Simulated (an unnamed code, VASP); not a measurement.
**CrTeS in VASP and in the unnamed code**

```
Cr S Te
1.0
     3.32243    0.00000    0.00000
    -1.66122    2.87731    0.00000
     0.00000    0.00000   30.08207
Cr S Te
1 1 1
Cartesian
  0.0000 0.0000 9.2134
  0.0000 1.9182 10.4326
  1.6612 0.9591 7.3540
```

Alike in both runs: task single point; functional r2SCAN; k mesh 6 × 6 × 1; occupations fermi-dirac, width 0.2 eV; no spin polarisation.

|  | VASP | unnamed code |
| --- | --- | --- |
| version | VASP 6.6.1 | unnamed code |
| potentials or method | VASP PAW PBE potentials, release 64 (Cr_pv, S, Te) | plane waves |
| plane-wave cutoff (eV) | 440 | 500 |
| valence electrons in the cell | 24 | 36 |

```tsv
	VASP	unnamed code	unnamed code less VASP
rms of the force components (eV/Å)	0.057	0.061	+0.0038
```

VASP's potentials were made for PBE, not for r2SCAN. Atom by atom the forces differ by 0.004 eV/Å (rms over components). With one functional, cell and mesh, what is left measures potentials, basis and numerics. VASP's potentials hold 24 valence electrons a cell and the unnamed code's 36, so a difference there can come from the potentials and not from the codes.

The k mesh is coarse, so the values compare programs but aren't converged. Spin-orbit coupling is off throughout.

Run times:

- unnamed code: 7.9 s of wall time on 4 threads of an Arm Neoverse N1, started by `dft run input.yaml --threads 4 --pin off --max-ram 4608MiB --backend cpu --events-out ev --progress --plain --runs-dir out`.

Each run was timed once on a host shared with other jobs, which can slow it. A time includes anything else that the run computed. The unnamed code was a development build. These times show the scale of the cost.
